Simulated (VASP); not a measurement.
# Sc (Fm-3m) in VASP: further runs

The runs below take Sc through single point, with PBE.

Everything below comes from runs of VASP 6.6.1. Logs are shortened: lines on timing, memory, paths and dates and some standing lists are left out, and cuts for length are marked.

### 1 The cell of the first run

Symmetry: Fm-3m, No. 225, cubic system. Conventional cell: a = 4.619 Å, b = 4.619 Å, c = 4.619 Å, α = 90.00°, β = 90.00°, γ = 90.00°. Within 4.3 Å of Sc (site symmetry m-3m) lie 12 Sc at 3.27 Å.

### 2 Single point, PBE

Input file INCAR:

```
PREC = Accurate ; ENCUT = 520
EDIFF = 1E-6 ; ISMEAR = -1
SIGMA = 0.03 ; LREAL = False
LASPH = True ; NELM = 60
ALGO = Normal ; ISIF = 2
LWAVE = False ; LCHARG = True
GGA = PE ; LELF = True
LVHAR = True ; NBANDS = 12
```

Input file KPOINTS:

```
Automatic mesh
0
Gamma
  13 13 13
```

Input file POSCAR:

```
Sc
1.0
    0.0000000000      2.3097180993      2.3097180993
    2.3097180993      0.0000000000      2.3097180993
    2.3097180993      2.3097180993      0.0000000000
Sc
1
Direct
    0.0000000000      0.0000000000      0.0000000000
```

Potentials or basis: VASP PAW PBE potentials, release 64 (Sc_sv).

Launch:

```sh
> cat potpaw_PBE.64/Sc_sv/POTCAR > POTCAR
> mpirun -np 1 vasp_std > vasp.out
```

OUTCAR:

```text
PREC = Accurate
   ENCUT = 520
   EDIFF = 1E-6
   ISMEAR = -1
   LREAL = False
   LASPH = True
   NELM = 60
   ISIF = 2
   GGA = PE

 ion  position               nearest neighbor table
   1  0.000  0.000  0.000-

  LATTYP: Found a face centered cubic cell.
 ALAT       =     4.6194361986

  Lattice vectors:

 A1 = (   0.0000000000,   2.3097180993,   2.3097180993)
 A2 = (   2.3097180993,   0.0000000000,   2.3097180993)
 A3 = (   2.3097180993,   2.3097180993,   0.0000000000)

Analysis of symmetry for initial positions (statically):
=====================================================================
 Subroutine PRICEL returns:
 Original cell was already a primitive cell.

 Routine SETGRP: Setting up the symmetry group for a
 face centered cubic supercell.

 Subroutine GETGRP returns: Found 48 space group operations
 (whereof 48 operations were pure point group operations)
 out of a pool of 48 trial point group operations.

The static configuration has the point symmetry O_h .

Analysis of symmetry for dynamics (positions and initial velocities):
=====================================================================
 Subroutine PRICEL returns:
 Original cell was already a primitive cell.

 Routine SETGRP: Setting up the symmetry group for a
 face centered cubic supercell.

 Subroutine GETGRP returns: Found 48 space group operations
 (whereof 48 operations were pure point group operations)
 out of a pool of 48 trial point group operations.

The dynamic configuration has the point symmetry O_h .

 Subroutine INISYM returns: Found 48 space group operations
 (whereof 48 operations are pure point group operations),
 and found     1 'primitive' translations

----------------------------------------------------------------------------------------

                                     Primitive cell

  volume of cell :      24.6438

  direct lattice vectors                    reciprocal lattice vectors
     0.000000000  2.309718099  2.309718099    -0.216476634  0.216476634  0.216476634
     2.309718099  0.000000000  2.309718099     0.216476634 -0.216476634  0.216476634
     2.309718099  2.309718099  0.000000000     0.216476634  0.216476634 -0.216476634

  length of vectors
     3.266434661  3.266434661  3.266434661     0.374948529  0.374948529  0.374948529

  position of ions in fractional coordinates (direct lattice)
     0.000000000  0.000000000  0.000000000

  ion indices of the primitive-cell ions
   primitive index   ion index
                 1           1

----------------------------------------------------------------------------------------

 KPOINTS: Automatic mesh

Automatic generation of k-mesh.
 Grid dimensions read from file:
 generate k-points for:   13   13   13

 Generating k-lattice:

  Cartesian coordinates                     Fractional coordinates (reciprocal lattice)
    -0.016652049  0.016652049  0.016652049     0.076923077  0.000000000  0.000000000
     0.016652049 -0.016652049  0.016652049     0.000000000  0.076923077  0.000000000
     0.016652049  0.016652049 -0.016652049     0.000000000  0.000000000  0.076923077

  Length of vectors
     0.028842195  0.028842195  0.028842195

  Shift w.r.t. Gamma in fractional coordinates (k-lattice)
     0.000000000  0.000000000  0.000000000

 Subroutine IBZKPT returns following result:
 ===========================================

 Found     84 irreducible k-points:

 Following reciprocal coordinates:
            Coordinates               Weight
  0.000000  0.000000  0.000000      1.000000
  0.076923  0.000000  0.000000      8.000000
  0.153846  0.000000  0.000000      8.000000
  0.230769  0.000000  0.000000      8.000000
  0.307692  0.000000  0.000000      8.000000
  0.384615  0.000000  0.000000      8.000000
[... 16 lines left out ...]
  0.384615  0.153846  0.000000     24.000000
  0.461538  0.153846  0.000000     24.000000
 [... further k-points ...]
   k-points           NKPTS =     84   k-points in BZ     NKDIM =     84   number of bands    NBANDS=     12
   number of dos      NEDOS =    301   number of ions     NIONS =      1
   total plane-waves  NPLWV =  13824
   dimension x,y,z NGX =    24 NGY =   24 NGZ =   24
   dimension x,y,z NGXF=    48 NGYF=   48 NGZF=   48
   ions per type =               1
   NGX,Y,Z   is equivalent  to a cutoff of  12.21, 12.21, 12.21 a.u.
   NGXF,Y,Z  is equivalent  to a cutoff of  24.43, 24.43, 24.43 a.u.
 SYSTEM =  unknown system
   PREC   = accura    normal or accurate (medium, high low for compatibility)
   ISTART =      0    job   : 0-new  1-cont  2-samecut
   ICHARG =      2    charge: 1-file 2-atom 10-const
   ISPIN  =      1    spin polarized calculation?
   LNONCOLLINEAR =      F non collinear calculations
   LSORBIT =      F    spin-orbit coupling
   LASPH  =      T    aspherical Exc in radial PAW
   ENCUT  =  520.0 eV  38.22 Ry    6.18 a.u.   6.07  6.07  6.07*2*pi/ulx,y,z
   NELM   =     60;   NELMIN=  2; NELMDL= -5     # of ELM steps
   EDIFF  = 0.1E-05   stopping-criterion for ELM
   LREAL  =      F    real-space projection
   EDIFFG = 0.1E-04   stopping-criterion for IOM
   NSW    =      0    number of steps for IOM
   IBRION =     -1    ionic relax: 0-MD 1-quasi-New 2-CG
   NFREE  =      0    steps in history (QN), initial steepest desc. (CG)
   ISIF   =      2    stress and relaxation
   ISYM   =      2    0-nonsym 1-usesym 2-fastsym
   POTIM  = 0.5000    time-step for ionic-motion
   TEBEG  =    0.0;   TEEND  =   0.0 temperature during run
   PSTRESS=    0.0 pullay stress
   NELECT =      11.0000    total number of electrons
   NUPDOWN=      -1.0000    fix difference up-down
   EMIN   =  10.00;   EMAX   =-10.00  energy-range for DOS
   EFERMI =   0.00;   METHOD = LEGACY
   ISMEAR =    -1;   SIGMA  =   0.03  broadening in eV -4-tet -1-fermi 0-gaus
   EFERMI_NEDOS =   21; number of points for ismear=-14 and -15
   IALGO  =     38    algorithm
   IMIX   =      4    mixing-type and parameters
     AMIX     =   0.40;   BMIX     =  1.00
     AMIX_MAG =   1.60;   BMIX_MAG =  1.00
  volume/ion in A,a.u.               =      24.64       166.30
  Fermi-wavevector in a.u.,A,eV,Ry     =   1.251133  2.364298 21.297653  1.565333
  Thomas-Fermi vector in A             =   2.385095
   LORBIT       =      0    0 simple, 1 ext, 2 COOP (PROOUT), +10 PAW based schemes
   GGA     = PE    functional components
   LHFCALC =     F    Hartree Fock is set to
   AEXX    =    0.0000 exact exchange contribution
   IVDW    =     0    specifies the selected vdW correction
   LEPSILON=     F    determine dielectric tensor
   LRPA    =     F    only Hartree local field effects (RPA)
 non-spin polarized calculation
  energy-cutoff  :      520.00
  volume of cell :       24.64
 maximum number of plane-waves:       676
   NGX = 13   NGY = 13   NGZ = 13

 number of electron      10.9999999 magnetization

 Free energy of the ion-electron system (eV)
  ---------------------------------------------------
  ext. energy  EPLUGINS =         0.00000000
  ---------------------------------------------------
  free energy    TOTEN  =        -6.20382758 eV

  energy without entropy =       -6.19743848  energy(sigma->0) =       -6.20063303

 E-fermi :   3.7432     XC(G=0):  -9.8759

 val. band max:        3.7336668470   @ k =  -0.4615   0.1538   0.0769
 cond. band min:       3.7477862117   @ k =  -0.3077   0.3077   0.0000
 fundamental gap:      0.0141193646
 Fermi energy:         3.7432064329

 k-point     1 :       0.0000    0.0000    0.0000
  band No.  band energies     occupation
      1     -45.6948      2.00000
      2     -24.1114      2.00000
      3     -24.1114      2.00000
      4     -24.1114      2.00000
      5      -1.4496      2.00000
      6       5.3221      0.00000
      7       5.3221      0.00000
      8       5.3221      0.00000
      9       6.6983      0.00000
     10       6.6983      0.00000
     11      16.2449      0.00000
     12      19.6366      0.00000

 k-point     2 :       0.0769    0.0000    0.0000
  band No.  band energies     occupation
      1     -45.6914      2.00000
      2     -24.1347      2.00000
      3     -24.1144      2.00000
      4     -24.1144      2.00000
      5      -1.2997      2.00000
      6       5.2113      0.00000
      7       5.3771      0.00000
      8       5.3771      0.00000
      9       6.6601      0.00000
     10       6.6601      0.00000
     11      16.3707      0.00000
     12      18.4806      0.00000

 k-point     3 :       0.1538    0.0000    0.0000
  band No.  band energies     occupation
      1     -45.6821      2.00000
      2     -24.1987      2.00000
      3     -24.1227      2.00000
      4     -24.1227      2.00000
      5      -0.8651      2.00000
      6       4.9249      0.00000
      7       5.4962      0.00000
      8       5.4962      0.00000
      9       6.6034      0.00000
     10       6.6034      0.00000
     11      16.1512      0.00000
     12      17.1398      0.00000

 k-point     4 :       0.2308    0.0000    0.0000
  band No.  band energies     occupation
      1     -45.6688      2.00000
      2     -24.2878      2.00000
      3     -24.1343      2.00000
      4     -24.1343      2.00000
      5      -0.1937      2.00000
      6       4.5667      0.00000
      7       5.5405      0.00000
      8       5.5405      0.00000
      9       6.6878      0.00000
     10       6.6878      0.00000
     11      14.5464      0.00000
     12      16.9220      0.00000

 k-point     5 :       0.3077    0.0000    0.0000
  band No.  band energies     occupation
      1     -45.6548      2.00000
      2     -24.3810      2.00000
      3     -24.1466      2.00000
      4     -24.1466      2.00000
      5       0.6210      2.00000
      6       4.2420      0.00000
      7       5.4435      0.00000
      8       5.4435      0.00000
      9       6.9790      0.00000
     10       6.9790      0.00000
     11      12.8752      0.00000
     12      16.4669      0.00000

 k-point     6 :       0.3846    0.0000    0.0000
  band No.  band energies     occupation
      1     -45.6431      2.00000
      2     -24.4573      2.00000
      3     -24.1568      2.00000
      4     -24.1568      2.00000
      5       1.4089      2.00000
      6       4.0333      0.00013
      7       5.3092      0.00000
      8       5.3092      0.00000
      9       7.3265      0.00000
     10       7.3265      0.00000
     11      11.4614      0.00000
     12      15.9540      0.00000

 k-point     7 :       0.4615    0.0000    0.0000
  band No.  band energies     occupation
      1     -45.6364      2.00000
      2     -24.4999      2.00000
      3     -24.1625      2.00000
      4     -24.1625      2.00000
      5       1.9085      2.00000
      6       3.9692      0.00107
      7       5.2247      0.00000
      8       5.2247      0.00000
      9       7.5565      0.00000
     10       7.5565      0.00000
     11      10.5946      0.00000
     12      15.6499      0.00000

 k-point     8 :       0.0769    0.0769    0.0000
  band No.  band energies     occupation
      1     -45.6903      2.00000
      2     -24.1342      2.00000
      3     -24.1195      2.00000
      4     -24.1195      2.00000
      5      -1.2501      2.00000
      6       5.1569      0.00000
      7       5.4093      0.00000
      8       5.4093      0.00000
      9       6.5400      0.00000
     10       6.7452      0.00000
     11      16.4342      0.00000
     12      18.7636      0.00000
[... 166 lines left out ...]
 k-point    20 :       0.1538    0.1538    0.0000
  band No.  band energies     occupation
      1     -45.6778      2.00000
      2     -24.1962      2.00000
      3     -24.1419      2.00000
      4     -24.1419      2.00000
      5      -0.6755      2.00000
      6       4.7340      0.00000
      7       5.6698      0.00000
      8       5.6698      0.00000
      9       6.1090      0.00000
     10       6.8774      0.00000
     11      16.8894      0.00000
     12      17.6534      0.00000

 k-point    21 :       0.2308    0.1538    0.0000
  band No.  band energies     occupation
      1     -45.6679      2.00000
      2     -24.2536      2.00000
      3     -24.1566      2.00000
      4     -24.1537      2.00000
      5      -0.1827      2.00000
      6       4.4581      0.00000
      7       5.6269      0.00000
      8       5.8260      0.00000
      9       6.1065      0.00000
     10       6.9800      0.00000
     11      16.0253      0.00000
     12      17.1139      0.00000

 k-point    22 :       0.3077    0.1538    0.0000
  band No.  band energies     occupation
      1     -45.6554      2.00000
      2     -24.3297      2.00000
      3     -24.1703      2.00000
      4     -24.1684      2.00000
      5       0.5127      2.00000
      6       4.1773      0.00000
      7       5.2913      0.00000
      8       5.8622      0.00000
      9       6.5309      0.00000
     10       7.1872      0.00000
     11      14.2212      0.00000
     12      16.7823      0.00000

 k-point    23 :       0.3846    0.1538    0.0000
  band No.  band energies     occupation
      1     -45.6432      2.00000
      2     -24.4025      2.00000
      3     -24.1871      2.00000
      4     -24.1800      2.00000
      5       1.3105      2.00000
      6       3.9299      0.00396
      7       5.0139      0.00000
      8       5.7724      0.00000
      9       7.0906      0.00000
     10       7.4567      0.00000
     11      12.4885      0.00000
     12      16.2200      0.00000

 k-point    24 :       0.4615    0.1538    0.0000
  band No.  band energies     occupation
      1     -45.6341      2.00000
      2     -24.4550      2.00000
      3     -24.2061      2.00000
      4     -24.1835      2.00000
      5       2.0393      2.00000
      6       3.7261      1.27806
      7       4.8857      0.00000
      8       5.6512      0.00000
      9       7.6195      0.00000
     10       7.6958      0.00000
     11      11.0630      0.00000
     12      15.6869      0.00000

 [... further k-points ...]
[... 5 lines left out ...]
  --------------------------------------------------------------------------------------
  -------------------------------------------------------------------------------------
  Total        0.0035459      0.0035459      0.0035459      0.0000000      0.0000000      0.0000000
  in kB        0.2305300      0.2305300      0.2305300      0.0000000      0.0000000      0.0000000
  external PRESSURE =       0.2305300 kB  Pullay stress =       0.0000000 kB

 VOLUME and BASIS-vectors are now :
 -----------------------------------------------------------------------------
  energy-cutoff  :      520.00
  volume of cell :       24.64
      direct lattice vectors                 reciprocal lattice vectors
     0.000000000  2.309718099  2.309718099    -0.216476634  0.216476634  0.216476634
     2.309718099  0.000000000  2.309718099     0.216476634 -0.216476634  0.216476634
     2.309718099  2.309718099  0.000000000     0.216476634  0.216476634 -0.216476634

 POSITION                                       TOTAL-FORCE (eV/Angst)
 -----------------------------------------------------------------------------------
      0.00000      0.00000      0.00000         0.000000      0.000000      0.000000
 -----------------------------------------------------------------------------------
    total drift:                                0.000000      0.000000      0.000000

  FREE ENERGIE OF THE ION-ELECTRON SYSTEM (eV)
  ---------------------------------------------------
  free  energy   TOTEN  =        -6.2038275831 eV

  energy  without entropy=       -6.1974384751  energy(sigma->0) =       -6.20063303
```

It took 6.5 s on 1 thread of Intel Xeon 6975P-C (Granite Rapids), shared host; peak memory 0.15 GiB.

What came out:

```yaml
Free_energy: -6.2038 eV
Pressure: 0.0 GPa
```

Levels at points of the mesh, in eV from the Fermi level:
```
           k point  band 3  band 4  band 5  band 6  band 7  band 8
(0.00, 0.00, 0.00)  -27.85  -27.85   -5.19    1.58    1.58    1.58
```

(Part 1 of 2 ends here.)
